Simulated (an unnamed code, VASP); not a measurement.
## HgTe in VASP and in the unnamed code

File INCAR:

```
SYSTEM = HgTe
PREC = Accurate ; ENCUT = 520
EDIFF = 1E-6 ; ISMEAR = -1
SIGMA = 0.02 ; LREAL = .FALSE.
LASPH = .TRUE. ; NELM = 100
ALGO = Normal ; ISIF = 2
LWAVE = .FALSE. ; LCHARG = .FALSE.
GGA = PE ; NBANDS = 16
```

Contents of KPOINTS:

```
Automatic mesh
0
G
  6 6 6
  0 0 0
```

POSCAR

```
HgTe
1.0
    0.0000000000      3.2891972678      3.2891972678
    3.2891972678      0.0000000000      3.2891972678
    3.2891972678      3.2891972678      0.0000000000
Hg Te
1 1
Direct
    0.0000000000      0.0000000000      0.0000000000
    0.2500000000      0.2500000000      0.2500000000
```

Input for the unnamed code:

```yaml
crystal:
  lattice:
    - [0.0, 3.2891972678, 3.2891972678]
    - [3.2891972678, 0.0, 3.2891972678]
    - [3.2891972678, 3.2891972678, 0.0]
  atoms:
    - { symbol: Hg, position: [0.0, 0.0, 0.0] }
    - { symbol: Te, position: [0.25, 0.25, 0.25] }
kpoints:
  mp_grid: { grid: [6, 6, 6] }
  band_path:
    path:
      - [[0.0, 0.0, 0.0], [-0.5, -0.5, 0.0], [-0.375, -0.375, 0.25]]
      - [[-0.375, 0.0, 0.375], [0.0, 0.0, 0.0], [0.0, 0.0, 0.5], [-0.5, -0.25, 0.25], [-0.5, -0.5, 0.0]]
    npoints: 10
hamiltonian:
  xc: pbe
scf:
  occupations: { method: fermi_dirac, width: 0.02 }
  n_extra_bands: 4
output:
  forces: true
  stress: true
  eigenvalues: true
  write_density: true
  write_potential: true
  elf: true
  volumetric_format: npy
```

Alike in both runs: task single point; functional PBE; k mesh 6 × 6 × 6; occupations fermi-dirac, width 0.02 eV; no spin polarisation.

|  | VASP | unnamed code |
| --- | --- | --- |
| version | VASP 6.6.1 | unnamed code |
| potentials or method | VASP PAW PBE potentials, release 64 (Hg, Te) | plane waves, PAW |
| plane-wave cutoff (eV) | 520 | 420 |
| valence electrons in the cell | 18 | 36 |

```csv
,VASP,unnamed code,unnamed code less VASP
pressure (GPa),1.3,1.3,-0.05
```

VASP's potentials hold 18 valence electrons a cell and the unnamed code's 36, so a difference there can come from the potentials and not from the codes.

Neither program's run includes spin-orbit coupling.

How long it took:

- unnamed code: 3.2 s of wall time on 2 threads (processor not recorded), started by `dft run input.yaml --threads 2 --pin off --max-ram 2211MiB --backend cpu --events-out ev --progress --plain --runs-dir out`.

Each run was timed once on a shared host, so it is rough. A run may also have computed things that aren't shown. The unnamed code was a development build. These times show the scale of the cost.
